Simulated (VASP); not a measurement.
# InP (Imm2) in VASP: a series of runs, part 2 of 2

VASP 6.6.1.

### Step 4. Single point, LDA

This run uses another cell than the first one, of 24.15 Å³/atom.

Input file INCAR:

```
SYSTEM = InP
PREC = Accurate ; ENCUT = 500
EDIFF = 1E-6 ; ISMEAR = 0
SIGMA = 0.02 ; LREAL = .False.
LASPH = .True. ; NELM = 120
ALGO = Normal ; ISIF = 2
LWAVE = .False. ; LCHARG = .True.
LELF = .True. ; LVHAR = .True.
NBANDS = 26 ; GGA_COMPAT = .False.
```

Input file KPOINTS:

```
Automatic mesh
0
Gamma
  10 6 8
  0 0 0
```

Input file POSCAR:

```
InP
1.0
    4.0412489281      0.0000000000      0.0000000000
    0.0000000000      5.7151890430      0.0000000000
    0.0000000000      0.0000000000      4.1830615644
In P
2 2
Direct
    0.0000000000      0.0032569023      0.0000000000
    0.5000000000      0.5032569023      0.5000000000
    0.0000000000      0.2467430977      0.5000000000
    0.5000000000      0.7467430977      0.0000000000
```

Potentials or basis: VASP PAW LDA potentials, release 64 (In_d, P).

Launch:

```console
> cat potpaw_LDA.64/In_d/POTCAR potpaw_LDA.64/P/POTCAR > POTCAR
> mpirun -np 1 vasp_std > vasp.out
```

OUTCAR:

```text
SYSTEM = InP
   PREC = Accurate
   ENCUT = 500
   EDIFF = 1E-6
   ISMEAR = 0
   LREAL = .False.
   LASPH = .True.
   NELM = 120
   ISIF = 2

 ion  position               nearest neighbor table
   1  0.000  0.003  0.000-   4 2.50   4 2.50   3 2.51   3 2.51
   2  0.500  0.503  0.500-   3 2.50   3 2.50   4 2.51   4 2.51
   3  0.000  0.247  0.500-   2 2.50   2 2.50   1 2.51   1 2.51
   4  0.500  0.747  0.000-   1 2.50   1 2.50   2 2.51   2 2.51

  LATTYP: Found a simple orthorhombic cell.
 ALAT       =     4.0412489281
 B/A-ratio  =     1.0350912896
 C/A-ratio  =     1.4142135624

  Lattice vectors:

 A1 = (  -4.0412489281,   0.0000000000,   0.0000000000)
 A2 = (   0.0000000000,   0.0000000000,   4.1830615644)
 A3 = (   0.0000000000,   5.7151890430,   0.0000000000)

Analysis of symmetry for initial positions (statically):
=====================================================================
 Subroutine PRICEL returns following result:

  LATTYP: Found a body centered orthorhombic cell.
 ALAT       =     4.0412489281
 B/A-ratio  =     1.0350912896
 C/A-ratio  =     1.4142135624

  Lattice vectors:

 A1 = (   2.0206244640,   2.8575945215,   2.0915307822)
 A2 = (  -2.0206244640,   2.8575945215,  -2.0915307822)
 A3 = (  -2.0206244640,  -2.8575945215,   2.0915307822)

   2 primitive cells build up your supercell.

 Routine SETGRP: Setting up the symmetry group for a
 simple orthorhombic supercell.

 Subroutine GETGRP returns: Found  4 space group operations
 (whereof  4 operations were pure point group operations)
 out of a pool of  8 trial point group operations.

The static configuration has the point symmetry C_2v.

Analysis of symmetry for dynamics (positions and initial velocities):
=====================================================================
 Subroutine PRICEL returns following result:

  LATTYP: Found a body centered orthorhombic cell.
 ALAT       =     4.0412489281
 B/A-ratio  =     1.0350912896
 C/A-ratio  =     1.4142135624

  Lattice vectors:

 A1 = (   2.0206244640,   2.8575945215,   2.0915307822)
 A2 = (  -2.0206244640,   2.8575945215,  -2.0915307822)
 A3 = (  -2.0206244640,  -2.8575945215,   2.0915307822)

   2 primitive cells build up your supercell.

 Routine SETGRP: Setting up the symmetry group for a
 simple orthorhombic supercell.

 Subroutine GETGRP returns: Found  4 space group operations
 (whereof  4 operations were pure point group operations)
 out of a pool of  8 trial point group operations.

The dynamic configuration has the point symmetry C_2v.

 Subroutine INISYM returns: Found  4 space group operations
 (whereof  4 operations are pure point group operations),
 and found     2 'primitive' translations

----------------------------------------------------------------------------------------

                                     Primitive cell

  volume of cell :      48.3070

  direct lattice vectors                    reciprocal lattice vectors
     2.020624464  2.857594522  2.091530782    -0.000000000  0.174972340  0.239059355
    -2.020624464  2.857594521 -2.091530782    -0.247448256  0.174972340  0.000000000
    -2.020624464 -2.857594522  2.091530782    -0.247448256  0.000000000  0.239059355

  length of vectors
[... 34 lines left out ...]

 Found    120 irreducible k-points:

 Following reciprocal coordinates:
            Coordinates               Weight
  0.000000  0.000000  0.000000      1.000000
  0.100000  0.000000  0.000000      2.000000
  0.200000  0.000000  0.000000      2.000000
  0.300000  0.000000  0.000000      2.000000
  0.400000  0.000000  0.000000      2.000000
  0.500000  0.000000  0.000000      1.000000
[... 16 lines left out ...]
  0.400000  0.500000  0.000000      2.000000
  0.500000  0.500000  0.000000      1.000000
 [... further k-points ...]
   k-points           NKPTS =    120   k-points in BZ     NKDIM =    120   number of bands    NBANDS=     26
   number of dos      NEDOS =    301   number of ions     NIONS =      4
   total plane-waves  NPLWV =  40320
   dimension x,y,z NGX =    30 NGY =   42 NGZ =   32
   dimension x,y,z NGXF=    60 NGYF=   84 NGZF=   64
   ions per type =               2   2
   NGX,Y,Z   is equivalent  to a cutoff of  12.34, 12.22, 12.72 a.u.
   NGXF,Y,Z  is equivalent  to a cutoff of  24.68, 24.43, 25.44 a.u.
 SYSTEM =  InP
   PREC   = accura    normal or accurate (medium, high low for compatibility)
   ISTART =      0    job   : 0-new  1-cont  2-samecut
   ICHARG =      2    charge: 1-file 2-atom 10-const
   ISPIN  =      1    spin polarized calculation?
   LNONCOLLINEAR =      F non collinear calculations
   LSORBIT =      F    spin-orbit coupling
   LASPH  =      T    aspherical Exc in radial PAW
   ENCUT  =  500.0 eV  36.75 Ry    6.06 a.u.   7.37 10.42  7.63*2*pi/ulx,y,z
   NELM   =    120;   NELMIN=  2; NELMDL= -5     # of ELM steps
   EDIFF  = 0.1E-05   stopping-criterion for ELM
   LREAL  =      F    real-space projection
   EDIFFG = 0.1E-04   stopping-criterion for IOM
   NSW    =      0    number of steps for IOM
   IBRION =     -1    ionic relax: 0-MD 1-quasi-New 2-CG
   NFREE  =      0    steps in history (QN), initial steepest desc. (CG)
   ISIF   =      2    stress and relaxation
   ISYM   =      2    0-nonsym 1-usesym 2-fastsym
   POTIM  = 0.5000    time-step for ionic-motion
   TEBEG  =    0.0;   TEEND  =   0.0 temperature during run
   PSTRESS=    0.0 pullay stress
   NELECT =      36.0000    total number of electrons
   NUPDOWN=      -1.0000    fix difference up-down
   EMIN   =  10.00;   EMAX   =-10.00  energy-range for DOS
   EFERMI =   0.00;   METHOD = LEGACY
   ISMEAR =     0;   SIGMA  =   0.02  broadening in eV -4-tet -1-fermi 0-gaus
   EFERMI_NEDOS =   21; number of points for ismear=-14 and -15
   IALGO  =     38    algorithm
   IMIX   =      4    mixing-type and parameters
     AMIX     =   0.40;   BMIX     =  1.00
     AMIX_MAG =   1.60;   BMIX_MAG =  1.00
  volume/ion in A,a.u.               =      24.15       163.00
  Fermi-wavevector in a.u.,A,eV,Ry     =   1.178046  2.226184 18.882055  1.387792
  Thomas-Fermi vector in A             =   2.314382
   LORBIT       =      0    0 simple, 1 ext, 2 COOP (PROOUT), +10 PAW based schemes
   GGA     = CA    functional components
   LHFCALC =     F    Hartree Fock is set to
   AEXX    =    0.0000 exact exchange contribution
   IVDW    =     0    specifies the selected vdW correction
   LEPSILON=     F    determine dielectric tensor
   LRPA    =     F    only Hartree local field effects (RPA)
 non-spin polarized calculation
 Gauss-broadening in eV      SIGMA  =   0.02
  energy-cutoff  :      500.00
  volume of cell :       96.61
 maximum number of plane-waves:      2482
 NGX is ok and might be reduce to    30
   NGX = 15   NGY = 21   NGZ = 15

 number of electron      36.0000002 magnetization

 Free energy of the ion-electron system (eV)
  ---------------------------------------------------
  ext. energy  EPLUGINS =         0.00000000
  ---------------------------------------------------
  free energy    TOTEN  =       -19.31605857 eV

  energy without entropy =      -19.31605857  energy(sigma->0) =      -19.31605857

 E-fermi :   5.7129     XC(G=0):  -9.7904

 val. band max:        5.5680996142   @ k =   0.0000   0.0000   0.0000
 cond. band min:       6.1813512124   @ k =   0.0000   0.0000   0.0000
 fundamental gap:      0.6132515982
 Fermi energy:         5.7129405431

 k-point     1 :       0.0000    0.0000    0.0000
  band No.  band energies     occupation
      1      -9.0205      2.00000
      2      -8.8086      2.00000
      3      -8.8081      2.00000
      4      -8.8021      2.00000
      5      -8.6974      2.00000
      6      -8.6907      2.00000
[... 685 lines left out ...]
     25      12.4067      0.00000
     26      12.4067      0.00000

 [... further k-points ...]

------------------------ aborting loop because EDIFF is reached ----------------------------------------

  FORCE on cell =-STRESS in cart. coord.  units (eV):
  Direction    XX          YY          ZZ          XY          YZ          ZX
  --------------------------------------------------------------------------------------
  -------------------------------------------------------------------------------------
  Total        1.8537125      1.3213982     -0.0209585      0.0000000      0.0000000      0.0000000
  in kB       30.7406121     21.9131001     -0.3475610      0.0000000      0.0000000      0.0000000
  external PRESSURE =      17.4353837 kB  Pullay stress =       0.0000000 kB

 VOLUME and BASIS-vectors are now :
 -----------------------------------------------------------------------------
  energy-cutoff  :      500.00
  volume of cell :       96.61
      direct lattice vectors                 reciprocal lattice vectors
     4.041248928  0.000000000  0.000000000     0.247448256  0.000000000  0.000000000
     0.000000000  5.715189043  0.000000000     0.000000000  0.174972340  0.000000000
     0.000000000  0.000000000  4.183061564     0.000000000  0.000000000  0.239059355

 POSITION                                       TOTAL-FORCE (eV/Angst)
 -----------------------------------------------------------------------------------
      0.00000      0.01861      0.00000        -0.000000     -0.000168      0.000000
      2.02062      2.87621      2.09153        -0.000000     -0.000168      0.000000
      0.00000      1.41018      2.09153         0.000000      0.000168     -0.000000
      2.02062      4.26778      0.00000         0.000000      0.000168     -0.000000
 -----------------------------------------------------------------------------------
    total drift:                                0.000000      0.002029      0.000000

  FREE ENERGIE OF THE ION-ELECTRON SYSTEM (eV)
  ---------------------------------------------------
  free  energy   TOTEN  =       -19.3160585676 eV

  energy  without entropy=      -19.3160585676  energy(sigma->0) =      -19.31605857
```

Wall time 6.4 min (1 thread of Intel Xeon 8259CL, shared host); peak memory 0.33 GiB.

What came out:

```
Free energy            : -19.3161 eV
Pressure               : 1.7 GPa
Band gap on the k mesh : 0.61 eV
```

Stress tensor (GPa, compression positive):
```
 3.07  0.00  0.00
 0.00  2.19  0.00
 0.00  0.00 -0.03
```

Caveat: semilocal functionals underestimate gaps, and a narrow one can read as zero; spin-orbit coupling is left out, which moves the levels of the heavy elements.
